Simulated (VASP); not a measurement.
Write the native input for VASP 6.6.1 that does the following.

* Task: single point
* Functional: PBEsol
* Potentials or basis: VASP PAW PBE potentials, release 64 (Co, Pt, O)
* Cutoff: 520 eV
* k mesh: 12 × 12 × 2
* Occupations: gaussian, width 0.1 eV
* Spin: no spin polarisation
* Dipole correction: no
* Further INCAR settings: ALGO = Fast; EDIFF = 1e-06; NBANDS = 58

The structure of CoPtO2 lies in POSCAR:

```
CoPtO2
1.0
    2.8101831228      0.0000000000      0.0000000000
   -1.4050915614      2.4336899736      0.0000000000
    2.1235943408      0.0000000000     17.6966195064
Co Pt O
3 3 6
Direct
    0.6666666667      0.3333333333      0.8333333333
    0.3333333333      0.6666666667      0.1666666667
    0.0000000000      0.0000000000      0.5000000000
    0.0000000000      0.0000000000      0.0000000000
    0.6666666667      0.3333333333      0.3333333333
    0.3333333333      0.6666666667      0.6666666667
   -0.0288472315     -0.0007741713      0.8881021794
    0.3621805649      0.6674408380      0.7785644873
    0.6378194351      0.3325591620      0.2214355127
    0.0288472315      0.0007741713      0.1118978206
    0.3044861018      0.6658924954      0.5547688460
    0.6955138982      0.3341075046      0.4452311540
```

This cell differs from its parent crystal: shear of c along a, cell held: +12.0 %, then relaxed in part.

These files were run (other wordings do the same):

INCAR

```
  PREC = Accurate
  ENCUT = 520
  EDIFF = 1E-6
  ISMEAR = 0
  SIGMA = 0.1
  LREAL = False
  LASPH = True
  NELM = 100
  ALGO = Fast
  ISIF = 2
  LWAVE = False
  LCHARG = False
  GGA = PS
  NBANDS = 58
```

KPOINTS

```
Automatic mesh
0
Gamma
  12 12 2
```

Potentials or basis: VASP PAW PBE potentials, release 64 (Co, Pt, O).

Run with:

```console
$ cat potpaw_PBE.64/Co/POTCAR potpaw_PBE.64/Pt/POTCAR potpaw_PBE.64/O/POTCAR > POTCAR
$ mpirun -np 1 vasp_std > vasp.out
```

It gave:

* Pressure: -0.7 GPa
* Largest force: 0.007 eV/Å
* Band gap on the k mesh: zero (an odd number of electrons rules out a gap without spin polarisation)

Caveat: the cell differs from its parent crystal (shear of c along a, cell held: +12.0 %, then relaxed in part); the PAW data sets were made with another functional, which shifts forces and pressure a little; spin-orbit coupling is left out, which moves the levels of the heavy elements; an odd number of electrons without spin polarisation forces a metal; a magnetic or distorted state may lie lower; the run has no spin polarisation; semilocal functionals often make such compounds metallic where correlation or magnetic order opens a gap, which also shifts bond lengths.

Wall time 36 min on 1 thread of Oxide Virtual Turin-like Processor, with other jobs on the host, peak memory 0.83 GiB.
